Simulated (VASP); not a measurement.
Wanted: the native input for a VASP 6.6.1 run.

* Task: single point
* Functional: PBE
* Potentials or basis: VASP PAW PBE potentials, release 64 (Nd_3, Hf_pv, F), 4f in core
* Cutoff: 600 eV
* k mesh: 4 × 4 × 4
* Occupations: gaussian, width 0.1 eV
* Spin: no spin polarisation
* Dipole correction: no
* Mended: yes
* Further INCAR settings: ALGO = Normal; EDIFF = 1e-06; NBANDS = 32

The structure of Nd2Hf2F lies in POSCAR:

```
Nd2Hf2F
1.0
    3.9204353548      0.0000000000      0.0000000000
    0.0000000000      3.9204353548      0.0000000000
    0.0000000000      0.0000000000      8.9040133183
Nd Hf F
2 2 1
Direct
    0.5000000000      0.5000000000      0.2004725314
    0.5000000000      0.5000000000      0.7995274686
    0.0000000000      0.5000000000      0.5000000000
    0.5000000000      0.0000000000      0.5000000000
    0.0000000000      0.0000000000      0.0000000000
```

The cell was built from a structure type or drawn by symmetry, and may not be a known phase.

The input as run:

INCAR

```
ALGO = Normal
EDIFF = 1E-6
ENCUT = 600
GGA = PE
GGA_COMPAT = F
ISIF = 2
ISMEAR = 0
LASPH = T
LCHARG = F
LMAXMIX = 6
LREAL = F
LWAVE = F
NBANDS = 32
NELM = 200
PREC = Accurate
SIGMA = 0.1
```

KPOINTS

```
k-points
0
Gamma
  4 4 4
```

Potentials or basis: VASP PAW PBE potentials, release 64 (Nd_3, Hf_pv, F), 4f in core.

The run is started by

```bash
$ cat potpaw_PBE.64/Nd_3/POTCAR potpaw_PBE.64/Hf_pv/POTCAR potpaw_PBE.64/F/POTCAR > POTCAR
$ mpirun -np 1 vasp_std > vasp.out
```

Results of the run:

- Pressure: 0.2 GPa
- Largest force: 0.066 eV/Å
- Band gap on the k mesh: zero (an odd number of electrons rules out a gap without spin polarisation)

Caveat: the k points lie up to 0.40 Å⁻¹ apart, too coarse for converged energies and pressures of a metal; spin-orbit coupling is left out, which moves the levels of the heavy elements; the 4f electrons are frozen in the core, so they carry no moment and show no levels; an odd number of electrons without spin polarisation forces a metal; a magnetic or distorted state may lie lower; the run has no spin polarisation.

Wall time 50 s on 1 thread of Intel(R) Xeon(R) 6975P-C (Granite Rapids) (shared host), peak memory 0.3 GiB.
